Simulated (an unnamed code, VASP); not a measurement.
**MgO in VASP and in the unnamed code**

The input INCAR:

```
  ALGO = Normal
  EDIFF = 1E-6
  ENCUT = 840
  GGA = PE
  GGA_COMPAT = F
  ISIF = 2
  ISMEAR = 0
  LASPH = T
  LCHARG = T
  LELF = T
  LREAL = F
  LVHAR = T
  LWAVE = F
  NBANDS = 15
  NELM = 120
  PREC = Accurate
  SIGMA = 0.05
```

KPOINTS

```
k-points
0
Gamma
  10 10 10
```

The input POSCAR:

```
MgO
1.0
    0.0000000000      2.1351500000      2.1351500000
    2.1351500000      0.0000000000      2.1351500000
    2.1351500000      2.1351500000      0.0000000000
Mg O
1 1
Direct
    0.0000000000      0.0000000000      0.0000000000
    0.5000000000      0.5000000000      0.5248380716
```

Input for the unnamed code:

```yaml
crystal:
  lattice:
    - [0.0, 2.13515, 2.13515]
    - [2.13515, 0.0, 2.13515]
    - [2.13515, 2.13515, 0.0]
  atoms:
    - { symbol: Mg, position: [0.0, 0.0, 0.0] }
    - { symbol: O, position: [0.5, 0.5, 0.5248380716] }
basis:
  ecutwfc: 420
kpoints:
  mp_grid: { grid: [10, 10, 10] }
hamiltonian:
  xc: pbe
scf:
  occupations: { method: gaussian, width: 0.05 }
output:
  forces: true
  stress: true
  eigenvalues: true
```

Change from the starting cell: all O atoms moved +0.075 Å, as atom 2 along Cartesian [1 1 0].

Alike in both runs: task single point; functional PBE; k mesh 10 × 10 × 10; occupations gaussian, width 0.05 eV; no spin polarisation.

|  | VASP | unnamed code |
| --- | --- | --- |
| version | VASP 6.6.1 | unnamed code |
| potentials or method | VASP PAW PBE potentials, release 64 (Mg_sv, O) | scalar-relativistic, plane waves, PAW |
| plane-wave cutoff (eV) | 840 | 420 |
| valence electrons in the cell | 16 | 16 |

```tsv
	VASP	unnamed code	unnamed code less VASP
gap on the k mesh at the Fermi level (eV)	4.35	4.35	+0.002
least direct gap on the mesh (eV)	4.35	4.35	+0.002
pressure (GPa)	-1.2	-1.2	-0.02
traceless stress, the component that is largest in VASP (GPa)	-0.57	-0.57	+0.005
rms of the force components (eV/Å)	0.199	0.194	-0.0047
```

Atom by atom the forces differ by 0.005 eV/Å (rms over components).

Cost of the runs:

|  | VASP | unnamed code |
| --- | --- | --- |
| wall time | not given | 2.3 s |
| run on | 1 core | 1 thread |
| processor | Intel Xeon Platinum 8259CL (Skylake/Cascade Lake) | Intel Xeon Platinum 8488C (Sapphire Rapids) |
| launch command | `mpirun -np 1 vasp_std > vasp.out` | `dft run input.yaml --threads 1 --pin off --max-ram 2560MiB --backend cpu --events-out ev --progress --plain --runs-dir out` |

Each time is that of a single run on a shared host, so it is rough. A run may also have computed things that aren't shown. The unnamed code was a development build.
